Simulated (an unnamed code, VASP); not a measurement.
# WS2 in VASP and in the unnamed code

File INCAR:

```
SYSTEM = WS2
PREC = Accurate ; ENCUT = 520
EDIFF = 1E-6 ; ISMEAR = 1
SIGMA = 0.54 ; LREAL = .FALSE.
LASPH = .TRUE. ; NELM = 80
ALGO = Normal ; ISIF = 2
LWAVE = .FALSE. ; LCHARG = .FALSE.
GGA = PS ; NBANDS = 49
```

KPOINTS

```
regular mesh
0
G
  12 12 1
  0 0 0
```

File POSCAR:

```
WS2
1.0
    3.1829541699      0.0000000000      0.0000000000
   -1.5914770850      2.7565191702      0.0000000000
    0.0000000000      0.0000000000     28.5322178600
W S
3 6
Direct
    0.6666666667      0.3333333333      0.6592864300
    0.3333333333      0.6666666667      0.8855337800
    0.3333333333      0.6666666667      0.4343616800
    0.6666666667      0.3333333333      0.9401857300
    0.6666666667      0.3333333333      0.4890304200
    0.3333333333      0.6666666667      0.7139522100
    0.6666666667      0.3333333333      0.8308482800
    0.6666666667      0.3333333333      0.3797102500
    0.3333333333      0.6666666667      0.6046252100
```

Input for the unnamed code:

```yaml
crystal:
  lattice:
    - [3.1829541699, 0.0, 0.0]
    - [-1.591477085, 2.7565191702, 0.0]
    - [0.0, 0.0, 28.53221786]
  atoms:
    - { symbol: W, position: [0.6666666667, 0.3333333333, 0.65928643] }
    - { symbol: W, position: [0.3333333333, 0.6666666667, 0.88553378] }
    - { symbol: W, position: [0.3333333333, 0.6666666667, 0.43436168] }
    - { symbol: S, position: [0.6666666667, 0.3333333333, 0.94018573] }
    - { symbol: S, position: [0.6666666667, 0.3333333333, 0.48903042] }
    - { symbol: S, position: [0.3333333333, 0.6666666667, 0.71395221] }
    - { symbol: S, position: [0.6666666667, 0.3333333333, 0.83084828] }
    - { symbol: S, position: [0.6666666667, 0.3333333333, 0.37971025] }
    - { symbol: S, position: [0.3333333333, 0.6666666667, 0.60462521] }
basis:
  ecutwfc: 420
kpoints:
  mp_grid: { grid: [12, 12, 1] }
hamiltonian:
  xc: pbesol
scf:
  occupations: { method: methfessel_paxton, width: 0.54 }
output:
  forces: true
  stress: true
  eigenvalues: true
```

Alike in both runs: task single point; functional PBEsol; k mesh 12 × 12 × 1; occupations methfessel-paxton of order 1, width 0.54 eV; no spin polarisation.

|  | VASP | unnamed code |
| --- | --- | --- |
| version | VASP 6.6.1 | unnamed code |
| potentials or method | VASP PAW PBE potentials, release 64 (W_sv, S) | scalar-relativistic, plane waves, PAW |
| plane-wave cutoff (eV) | 520 | 420 |
| valence electrons in the cell | 78 | 78 |

|  | VASP | unnamed code | unnamed code less VASP |
| --- | --- | --- | --- |
| rms of the force components (eV/Å) | 0.058 | 0.051 | -0.0064 |

VASP's potentials were made for PBE, not for PBEsol. Atom by atom the forces differ by 0.013 eV/Å (rms over components).

Spin-orbit coupling is off throughout.

Run times:

|  | VASP | unnamed code |
| --- | --- | --- |
| wall time | not given | 11 s |
| run on | 1 core | 2 threads |
| processor | Intel Xeon Platinum 8488C (Sapphire Rapids) | Intel Xeon at 2.7 GHz |
| launch command | `mpirun -np 1 vasp_std > vasp.out` | `dft run input.yaml --threads 2 --pin off --max-ram 5120MiB --backend cpu --events-out ev --progress --plain --runs-dir out` |

Each time is that of a single run on a shared host, so it is rough. A time includes anything else that the run computed. The unnamed code was a development build.
